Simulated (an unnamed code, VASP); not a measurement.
**Yb3BP3 in VASP and in the unnamed code**

```xyz
7
Lattice="5.2176 0.0000 0.0000 0.0000 5.2176 0.0000 0.0000 0.0000 5.2176" Properties=species:S:1:pos:R:3 pbc="T T T"
Yb    2.6088    2.6088    0.0000
Yb    0.0000    2.6088    2.6088
Yb    2.6088    0.0000    2.6088
B     2.6088    2.6088    2.6088
P     2.6088    0.0000    0.0000
P     0.0000    2.6088    0.0000
P     0.0000    0.0000    2.6088
```

Alike in both runs: task single point; functional PBE; k mesh 8 × 8 × 8; occupations gaussian, width 0.1 eV; no spin polarisation.

```csv
,VASP,unnamed code
version,VASP 6.6.1,unnamed code
potentials or method,"VASP PAW PBE potentials, release 64 (Yb, B, P)","scalar-relativistic, plane waves, PAW"
plane-wave cutoff (eV),520,420
valence electrons in the cell,90,90
```

The unnamed code gave:

- gap on the k mesh at the Fermi level (eV): none
- pressure (GPa): 9.3

Problem. What did VASP give for the same quantities?

Solution. gap on the k mesh at the Fermi level (eV): none; pressure (GPa): 9.9.

A gap of «none» marks a metal or a gap that the smearing closes.

Spin-orbit coupling is off throughout.

Time and hardware:

|  | VASP | unnamed code |
| --- | --- | --- |
| wall time | not given | 18 s |
| run on | 1 core | 1 thread |
| processor | Intel Xeon 8259CL | Arm Neoverse V2 |
| launch command | `mpirun -np 1 vasp_std > vasp.out` | `dft run input.yaml --threads 1 --pin off --max-ram 2048MiB --backend cpu --events-out ev --progress --plain --runs-dir out` |

Each time is that of a single run on a host shared with other jobs, which can slow it. A run may also have computed things that aren't shown. The unnamed code was a development build. These times show the scale of the cost.
